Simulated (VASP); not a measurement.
**InGaAs2: band structure with PBEsol**

The system is InGaAs2.

```xyz
16
Lattice="-5.8818 5.8818 0.0000 -5.8852 -0.0035 5.8737 0.0035 5.8852 5.8737" Properties=species:S:1:pos:R:3 pbc="T T T"
In   -5.8818    5.8818    0.0082
In   -2.9409    2.9409    0.0082
In   -2.9367    0.0042    2.9364
In   -2.9451    5.8776    2.9364
Ga    0.0008    2.9417    2.9350
Ga   -5.8826    2.9401    2.9350
Ga   -8.8226    8.8226    5.8750
Ga   -5.8818    5.8818    5.8750
As  -10.2946    7.4664    7.3428
As   -7.2380    4.4098    7.3428
As   -7.2975    7.4069    4.4588
As  -10.3544   10.2318   10.2165
As   -4.4660    4.3566    4.4588
As   -7.2909    7.4135   10.2165
As   -7.3507   10.1789    7.3428
As   -4.5255    7.3537    7.3428
```

- Program: VASP 6.6.1
- Task: band structure
- Functional: PBEsol
- Potentials or basis: VASP PAW PBE potentials, release 64 (In_d, Ga_d, As)
- Cutoff: 520 eV
- k mesh: 4 × 4 × 4
- Occupations: gaussian, width 0.03 eV
- Spin: spin-orbit coupling, no magnetisation
- Further INCAR settings: ALGO = Normal; EDIFF = 1e-06; NBANDS = 172

The pressure is 0.0 GPa and the largest force is 0.008 eV/Å. The valence electrons inside the program's atomic spheres are In 11.51, 11.50 (each value once); Ga 11.63, 11.60 (each value once); As 2.81, 2.78, 2.83 (each value once).

Forces in eV/Å, atoms in the order of the input:
```
In   0.000  0.000  0.007
In   0.000  0.000  0.007
In   0.003  0.003  0.004
In  -0.003 -0.003  0.004
Ga  -0.006 -0.006  0.001
Ga   0.006  0.006  0.001
Ga   0.000  0.000 -0.004
Ga   0.000  0.000 -0.004
As   0.002  0.000 -0.002
As   0.000  0.002 -0.002
As  -0.001 -0.001  0.000
As   0.000  0.000 -0.004
As   0.001  0.001  0.000
As   0.000  0.000 -0.004
As  -0.002  0.000 -0.002
As   0.000 -0.002 -0.002
```

Run time: 47 min on 4 MPI ranks on Intel(R) Xeon(R) Platinum 8488C (Sapphire Rapids), with other jobs on the host, peak memory 4.3 GiB a rank.

Caveat: the PAW data sets were made with another functional, which shifts forces and pressure a little.
